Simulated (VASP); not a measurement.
NaCmO2, 4 atoms in the cell. Symmetry: R-3m, No. 166, trigonal system. Conventional cell: a = 3.621 Å, b = 3.621 Å, c = 18.258 Å, α = 90.00°, β = 90.00°, γ = 120.00°. Within 3.7 Å of Na (site symmetry -3m) lie 6 O at 2.79 Å and 6 Na at 3.62 Å and 6 Cm at 3.69 Å. Within 3.2 Å of Cm (site symmetry -3m) lie 6 O at 2.41 Å. O (site symmetry 3m) has 3 Cm at 2.41 Å and 3 Na at 2.79 Å and 3 O at 3.18 Å within 3.2 Å. 

```yaml
Program: VASP 6.6.1
Task: single point
Functional: PBEsol
Potentials_or_basis: VASP PAW PBE potentials, release 64 (Na_pv, Cm, O)
Cutoff: 520 eV
k_mesh: 6 × 6 × 6
Occupations: gaussian, width 0.05 eV
Spin: collinear spin
Starting_moments: "[0.0, 6.99, 0.0, 0.0] μB"
Dipole_correction: no
Further_INCAR_settings: ALGO = Normal; EDIFF = 1e-06; NBANDS = 30
```

Potentials or basis: VASP PAW PBE potentials, release 64 (Na_pv, Cm, O).

Launch:

```bash
$ cat potpaw_PBE.64/Na_pv/POTCAR potpaw_PBE.64/Cm/POTCAR potpaw_PBE.64/O/POTCAR > POTCAR
$ mpirun -np 1 vasp_std > vasp.out
```

Hardware: 1 thread of Intel(R) Xeon(R) Platinum 8488C (Sapphire Rapids) (shared host).

Question: How long does it take, and how much memory?

Answer: It took 5.1 min on 1 thread of Intel(R) Xeon(R) Platinum 8488C (Sapphire Rapids) (shared host), peak memory 0.48 GiB. Counts: scf iterations 16, k points 32.
